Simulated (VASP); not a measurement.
# Sc in VASP: further runs

Sc is run at these levels: PBE; tasks: single point, relaxation of cell and atoms.

Program: VASP 6.6.1. These are calculated values, not measurements. Logs are shortened: lines on timing, memory, paths and dates and some standing lists are left out, and cuts for length are marked.

**1. The cell of the first run**

Symmetry: Fmmm, No. 69, orthorhombic system. The conventional cell has a = 3.677 Å, b = 5.175 Å, c = 5.227 Å, α = 90.00°, β = 90.00°, γ = 90.00°. Within 4.2 Å of Sc (site symmetry mmm) lie 14 Sc at 3.17 to 3.68 Å.

This isn't the form of Sc at room conditions, which is hcp.

**2. Single point, PBE (xy shear strain of -1 %)**

Contents of INCAR:

```
PREC = Accurate
ENCUT = 520
EDIFF = 1E-6
ISMEAR = -1
SIGMA = 0.05
LREAL = F
LASPH = T
NELM = 100
ALGO = Normal
ISIF = 2
LWAVE = F
LCHARG = T
GGA = PE
LELF = T
LVHAR = T
NBANDS = 12
```

Contents of KPOINTS:

```
Automatic mesh
0
Gamma
  13 13 13
```

Contents of POSCAR:

```
Sc
1.0
   -1.8479187074      1.8479187074      1.8387250820
    1.8479187074     -1.8479187074      1.8387250820
    1.8295314566      1.8295314566     -1.8387250820
Sc
1
Direct
    0.0000000000      0.0000000000      0.0000000000
```

Potentials or basis: VASP PAW PBE potentials, release 64 (Sc_sv).

On the command line:

```sh
$ cat potpaw_PBE.64/Sc_sv/POTCAR > POTCAR
$ mpirun -np 1 vasp_std > vasp.out
```

OUTCAR:

```text
PREC = Accurate
   ENCUT = 520
   EDIFF = 1E-6
   ISMEAR = -1
   LREAL = F
   LASPH = T
   NELM = 100
   ISIF = 2
   GGA = PE

 ion  position               nearest neighbor table
   1  0.000  0.000  0.000-

  LATTYP: Found a face centered orthorhombic cell.
 ALAT       =     3.6774501640
 B/A-ratio  =     1.4071424946
 C/A-ratio  =     1.4212846302

  Lattice vectors:

 A1 = (  -0.0183872508,   3.6774501640,   0.0000000000)
 A2 = (  -1.8479187074,   1.8479187074,   1.8387250820)
 A3 = (   1.8295314566,   1.8295314566,   1.8387250820)

Analysis of symmetry for initial positions (statically):
=====================================================================
 Subroutine PRICEL returns:
 Original cell was already a primitive cell.

 Routine SETGRP: Setting up the symmetry group for a
 face centered orthorhombic supercell.

 Subroutine GETGRP returns: Found  8 space group operations
 (whereof  8 operations were pure point group operations)
 out of a pool of  8 trial point group operations.

The static configuration has the point symmetry D_2h.

Analysis of symmetry for dynamics (positions and initial velocities):
=====================================================================
 Subroutine PRICEL returns:
 Original cell was already a primitive cell.

 Routine SETGRP: Setting up the symmetry group for a
 face centered orthorhombic supercell.

 Subroutine GETGRP returns: Found  8 space group operations
 (whereof  8 operations were pure point group operations)
 out of a pool of  8 trial point group operations.

The dynamic configuration has the point symmetry D_2h.

 Subroutine INISYM returns: Found  8 space group operations
 (whereof  8 operations are pure point group operations),
 and found     1 'primitive' translations

----------------------------------------------------------------------------------------

                                     Primitive cell

  volume of cell :      24.8656

  direct lattice vectors                    reciprocal lattice vectors
    -1.847918707  1.847918707  1.838725082     0.001359672  0.271934345  0.271927546
     1.847918707 -1.847918707  1.838725082     0.271934345  0.001359672  0.271927546
     1.829531457  1.829531457 -1.838725082     0.273294016  0.273294016  0.000000000

  length of vectors
     3.195389965  3.195389965  3.174158255     0.384570835  0.384570835  0.386496105

  position of ions in fractional coordinates (direct lattice)
     0.000000000  0.000000000  0.000000000

  ion indices of the primitive-cell ions
   primitive index   ion index
                 1           1

----------------------------------------------------------------------------------------

 KPOINTS: Automatic mesh

Automatic generation of k-mesh.
 Grid dimensions read from file:
 generate k-points for:   13   13   13

 Generating k-lattice:

  Cartesian coordinates                     Fractional coordinates (reciprocal lattice)
     0.000104590  0.020918027  0.020917504     0.076923077  0.000000000  0.000000000
     0.020918027  0.000104590  0.020917504     0.000000000  0.076923077  0.000000000
     0.021022617  0.021022617  0.000000000     0.000000000  0.000000000  0.076923077

  Length of vectors
     0.029582372  0.029582372  0.029730470

  Shift w.r.t. Gamma in fractional coordinates (k-lattice)
     0.000000000  0.000000000  0.000000000

 Subroutine IBZKPT returns following result:
 ===========================================

 Found    343 irreducible k-points:

 Following reciprocal coordinates:
            Coordinates               Weight
  0.000000  0.000000  0.000000      1.000000
  0.076923  0.000000  0.000000      8.000000
  0.153846  0.000000  0.000000      8.000000
  0.230769  0.000000  0.000000      8.000000
  0.307692  0.000000  0.000000      8.000000
  0.384615  0.000000 -0.000000      8.000000
[... 16 lines left out ...]
  0.384615  0.153846  0.000000      8.000000
  0.461538  0.153846  0.000000      8.000000
 [... further k-points ...]
   k-points           NKPTS =    343   k-points in BZ     NKDIM =    343   number of bands    NBANDS=     12
   number of dos      NEDOS =    301   number of ions     NIONS =      1
   total plane-waves  NPLWV =  13824
   dimension x,y,z NGX =    24 NGY =   24 NGZ =   24
   dimension x,y,z NGXF=    48 NGYF=   48 NGZF=   48
   ions per type =               1
   NGX,Y,Z   is equivalent  to a cutoff of  12.49, 12.49, 12.57 a.u.
   NGXF,Y,Z  is equivalent  to a cutoff of  24.97, 24.97, 25.14 a.u.
 SYSTEM =  unknown system
   PREC   = accura    normal or accurate (medium, high low for compatibility)
   ISTART =      0    job   : 0-new  1-cont  2-samecut
   ICHARG =      2    charge: 1-file 2-atom 10-const
   ISPIN  =      1    spin polarized calculation?
   LNONCOLLINEAR =      F non collinear calculations
   LSORBIT =      F    spin-orbit coupling
   LASPH  =      T    aspherical Exc in radial PAW
   ENCUT  =  520.0 eV  38.22 Ry    6.18 a.u.   5.94  5.94  5.90*2*pi/ulx,y,z
   NELM   =    100;   NELMIN=  2; NELMDL= -5     # of ELM steps
   EDIFF  = 0.1E-05   stopping-criterion for ELM
   LREAL  =      F    real-space projection
   EDIFFG = 0.1E-04   stopping-criterion for IOM
   NSW    =      0    number of steps for IOM
   IBRION =     -1    ionic relax: 0-MD 1-quasi-New 2-CG
   NFREE  =      0    steps in history (QN), initial steepest desc. (CG)
   ISIF   =      2    stress and relaxation
   ISYM   =      2    0-nonsym 1-usesym 2-fastsym
   POTIM  = 0.5000    time-step for ionic-motion
   TEBEG  =    0.0;   TEEND  =   0.0 temperature during run
   PSTRESS=    0.0 pullay stress
   NELECT =      11.0000    total number of electrons
   NUPDOWN=      -1.0000    fix difference up-down
   EMIN   =  10.00;   EMAX   =-10.00  energy-range for DOS
   EFERMI =   0.00;   METHOD = LEGACY
   ISMEAR =    -1;   SIGMA  =   0.05  broadening in eV -4-tet -1-fermi 0-gaus
   EFERMI_NEDOS =   21; number of points for ismear=-14 and -15
   IALGO  =     38    algorithm
   IMIX   =      4    mixing-type and parameters
     AMIX     =   0.40;   BMIX     =  1.00
     AMIX_MAG =   1.60;   BMIX_MAG =  1.00
  volume/ion in A,a.u.               =      24.87       167.80
  Fermi-wavevector in a.u.,A,eV,Ry     =   1.247400  2.357245 21.170771  1.556008
  Thomas-Fermi vector in A             =   2.381534
   LORBIT       =      0    0 simple, 1 ext, 2 COOP (PROOUT), +10 PAW based schemes
   GGA     = PE    functional components
   LHFCALC =     F    Hartree Fock is set to
   AEXX    =    0.0000 exact exchange contribution
   IVDW    =     0    specifies the selected vdW correction
   LEPSILON=     F    determine dielectric tensor
   LRPA    =     F    only Hartree local field effects (RPA)
 non-spin polarized calculation
  energy-cutoff  :      520.00
  volume of cell :       24.87
 maximum number of plane-waves:       682
   NGX = 11   NGY = 11   NGZ = 11

 number of electron      11.0000001 magnetization

 Free energy of the ion-electron system (eV)
  ---------------------------------------------------
  ext. energy  EPLUGINS =         0.00000000
  ---------------------------------------------------
  free energy    TOTEN  =        -6.15507631 eV

  energy without entropy =       -6.13382331  energy(sigma->0) =       -6.14444981

 E-fermi :   3.7427     XC(G=0):  -9.8475

 val. band max:        3.7410979707   @ k =   0.3077   0.0769   0.2308
 cond. band min:       3.7435100998   @ k =   0.2308   0.0769   0.3077
 fundamental gap:      0.0024121290
 Fermi energy:         3.7426929376

 k-point     1 :       0.0000    0.0000    0.0000
  band No.  band energies     occupation
      1     -45.8755      2.00000
      2     -24.2887      2.00000
      3     -24.2882      2.00000
      4     -24.2876      2.00000
      5      -1.4790      2.00000
      6       5.1366      0.00000
      7       5.1774      0.00000
      8       5.2206      0.00000
      9       6.5686      0.00000
     10       6.5695      0.00000
     11      17.7081      0.00000
     12      17.7899      0.00000

 k-point     2 :       0.0769    0.0000    0.0000
  band No.  band energies     occupation
      1     -45.8720      2.00000
      2     -24.3107      2.00000
      3     -24.2952      2.00000
      4     -24.2882      2.00000
      5      -1.3220      2.00000
      6       5.0876      0.00000
      7       5.1555      0.00000
      8       5.2989      0.00000
      9       6.4806      0.00000
     10       6.5737      0.00000
     11      17.5080      0.00000
     12      17.7384      0.00000

 k-point     3 :       0.1538    0.0000    0.0000
  band No.  band energies     occupation
      1     -45.8624      2.00000
      2     -24.3728      2.00000
      3     -24.3149      2.00000
      4     -24.2884      2.00000
      5      -0.8668      2.00000
      6       4.8913      0.00000
      7       4.9995      0.00000
      8       5.6285      0.00000
      9       6.3366      0.00000
     10       6.5930      0.00000
     11      16.5744      0.00000
     12      17.3825      0.00000

 k-point     4 :       0.2308    0.0000    0.0000
  band No.  band energies     occupation
      1     -45.8488      2.00000
      2     -24.4592      2.00000
      3     -24.3425      2.00000
      4     -24.2887      2.00000
      5      -0.1650      2.00000
      6       4.6222      0.00000
      7       4.6729      0.00000
      8       6.1445      0.00000
      9       6.3220      0.00000
     10       6.6386      0.00000
     11      15.0155      0.00000
     12      16.5148      0.00000

 k-point     5 :       0.3077    0.0000    0.0000
  band No.  band energies     occupation
      1     -45.8343      2.00000
      2     -24.5494      2.00000
      3     -24.3717      2.00000
      4     -24.2890      2.00000
      5       0.6789      2.00000
      6       4.3115      0.00002
      7       4.3568      0.00001
      8       6.4187      0.00000
      9       6.7104      0.00000
     10       6.7751      0.00000
     11      13.2546      0.00000
     12      15.5442      0.00000

 k-point     6 :       0.3846    0.0000   -0.0000
  band No.  band energies     occupation
      1     -45.8222      2.00000
      2     -24.6231      2.00000
      3     -24.3957      2.00000
      4     -24.2893      2.00000
      5       1.4657      2.00000
      6       4.1166      0.00113
      7       4.1493      0.00059
      8       6.5140      0.00000
      9       6.7967      0.00000
     10       7.3868      0.00000
     11      11.7023      0.00000
     12      14.7735      0.00000

 k-point     7 :       0.4615    0.0000    0.0000
  band No.  band energies     occupation
      1     -45.8154      2.00000
      2     -24.6642      2.00000
      3     -24.4092      2.00000
      4     -24.2895      2.00000
      5       1.9173      2.00000
      6       4.0365      0.00559
      7       4.1500      0.00058
      8       6.5396      0.00000
      9       6.8553      0.00000
     10       7.7890      0.00000
     11      10.7475      0.00000
     12      14.3512      0.00000

 k-point     8 :       0.0769    0.0769    0.0000
  band No.  band energies     occupation
      1     -45.8654      2.00000
      2     -24.3548      2.00000
      3     -24.3027      2.00000
      4     -24.2931      2.00000
      5      -1.0139      2.00000
      6       4.9702      0.00000
      7       5.0554      0.00000
      8       5.5148      0.00000
      9       6.3438      0.00000
     10       6.5984      0.00000
     11      16.9928      0.00000
     12      17.5248      0.00000
[... 166 lines left out ...]
 k-point    20 :       0.1538    0.1538   -0.0000
  band No.  band energies     occupation
      1     -45.8415      2.00000
      2     -24.4974      2.00000
      3     -24.3465      2.00000
      4     -24.3064      2.00000
      5       0.2426      2.00000
      6       4.4414      0.00000
      7       4.5357      0.00000
      8       6.1998      0.00000
      9       6.4917      0.00000
     10       6.7628      0.00000
     11      15.0600      0.00000
     12      15.1704      0.00000

 k-point    21 :       0.2308    0.1538    0.0000
  band No.  band energies     occupation
      1     -45.8287      2.00000
      2     -24.5637      2.00000
      3     -24.3808      2.00000
      4     -24.3115      2.00000
      5       1.0635      2.00000
      6       4.0754      0.00257
      7       4.3220      0.00002
      8       6.2820      0.00000
      9       6.8334      0.00000
     10       7.1488      0.00000
     11      13.3336      0.00000
     12      14.3382      0.00000

 k-point    22 :       0.3077    0.1538   -0.0000
  band No.  band energies     occupation
      1     -45.8181      2.00000
      2     -24.6138      2.00000
      3     -24.4146      2.00000
      4     -24.3138      2.00000
      5       1.8502      2.00000
      6       3.8369      0.26387
      7       4.1446      0.00065
      8       6.4199      0.00000
      9       6.8803      0.00000
     10       7.8094      0.00000
     11      11.7081      0.00000
     12      13.6819      0.00000

 k-point    23 :       0.3846    0.1538    0.0000
  band No.  band energies     occupation
      1     -45.8123      2.00000
      2     -24.6391      2.00000
      3     -24.4359      2.00000
      4     -24.3148      2.00000
      5       2.3130      2.00000
      6       3.8346      0.27441
      7       4.0106      0.00938
      8       6.4887      0.00000
      9       6.9453      0.00000
     10       8.2888      0.00000
     11      10.6451      0.00000
     12      13.2716      0.00000

 k-point    24 :       0.4615    0.1538    0.0000
  band No.  band energies     occupation
      1     -45.8126      2.00000
      2     -24.6359      2.00000
      3     -24.4376      2.00000
      4     -24.3150      2.00000
      5       2.3038      2.00000
      6       3.8507      0.20688
      7       4.0018      0.01116
      8       6.4864      0.00000
      9       6.9493      0.00000
     10       8.2767      0.00000
     11      10.6574      0.00000
     12      13.2630      0.00000

 [... further k-points ...]
[... 5 lines left out ...]
  --------------------------------------------------------------------------------------
  -------------------------------------------------------------------------------------
  Total        0.0046130      0.0046130      0.0042976      0.0499921      0.0000000      0.0000000
  in kB        0.2972327      0.2972327      0.2769121      3.2211618      0.0000000      0.0000000
  external PRESSURE =       0.2904592 kB  Pullay stress =       0.0000000 kB

 VOLUME and BASIS-vectors are now :
 -----------------------------------------------------------------------------
  energy-cutoff  :      520.00
  volume of cell :       24.87
      direct lattice vectors                 reciprocal lattice vectors
    -1.847918707  1.847918707  1.838725082     0.001359672  0.271934345  0.271927546
     1.847918707 -1.847918707  1.838725082     0.271934345  0.001359672  0.271927546
     1.829531457  1.829531457 -1.838725082     0.273294016  0.273294016  0.000000000

 POSITION                                       TOTAL-FORCE (eV/Angst)
 -----------------------------------------------------------------------------------
      0.00000      0.00000      0.00000         0.000000      0.000000      0.000000
 -----------------------------------------------------------------------------------
    total drift:                                0.000000     -0.000000      0.000000

  FREE ENERGIE OF THE ION-ELECTRON SYSTEM (eV)
  ---------------------------------------------------
  free  energy   TOTEN  =        -6.1550763087 eV

  energy  without entropy=       -6.1338233052  energy(sigma->0) =       -6.14444981
```

Run time: 2 min. Hardware: 1 thread of AMD EPYC 7R13, shared host; peak memory 0.19 GiB.

What came out:

| Property | Result |
| --- | --- |
| Free energy | -6.1551 eV |
| Pressure | 0.0 GPa |
| Band gap on the k mesh | zero (an odd number of electrons rules out a gap without spin polarisation) |

Caveat: the cell differs from its parent crystal (xy shear strain of -1 %).

(Part 1 of 2 ends here.)
